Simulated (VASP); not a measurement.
Here is a VASP 6.6.1 calculation.

INCAR

```
SYSTEM = V
ALGO = Normal ; EDIFF = 1E-8
ENCUT = 520 ; GGA = PE
ISIF = 2 ; ISMEAR = -1
ISPIN = 2 ; LASPH = .TRUE.
LCHARG = .FALSE. ; LEFG = .TRUE.
LMAXMIX = 4 ; LORBIT = 11
LREAL = .FALSE. ; LWAVE = .FALSE.
MAGMOM = 1.5 ; NBANDS = 16
NELM = 150 ; PREC = Accurate
SIGMA = 0.05
```

The input KPOINTS:

```
k-points
0
G
  16 16 16
  0 0 0
```

Contents of POSCAR:

```
V
1.0
    0.0000000000      1.8950000000      1.8950000000
    1.8950000000      0.0000000000      1.8950000000
    1.8950000000      1.8950000000      0.0000000000
V
1
Direct
    0.0000000000      0.0000000000      0.0000000000
```

Potentials or basis: VASP PAW PBE potentials, release 64 (V_sv).

The run is started by

```console
$ cat potpaw_PBE.64/V_sv/POTCAR > POTCAR
$ mpirun -np 1 vasp_std > vasp.out
```

Question: Predict the net moment.

Answer: 0.00 μB per cell.

Question: Estimate the pressure.

Answer: 4.1 GPa.

Caveat: the cell stands under pressure; the moments typed at the start vanished in this run.

Time and hardware: the VASP run behind this took 27 s on one MPI rank of Intel Xeon 6975P-C (Granite Rapids). The host was shared, so the time is rough.
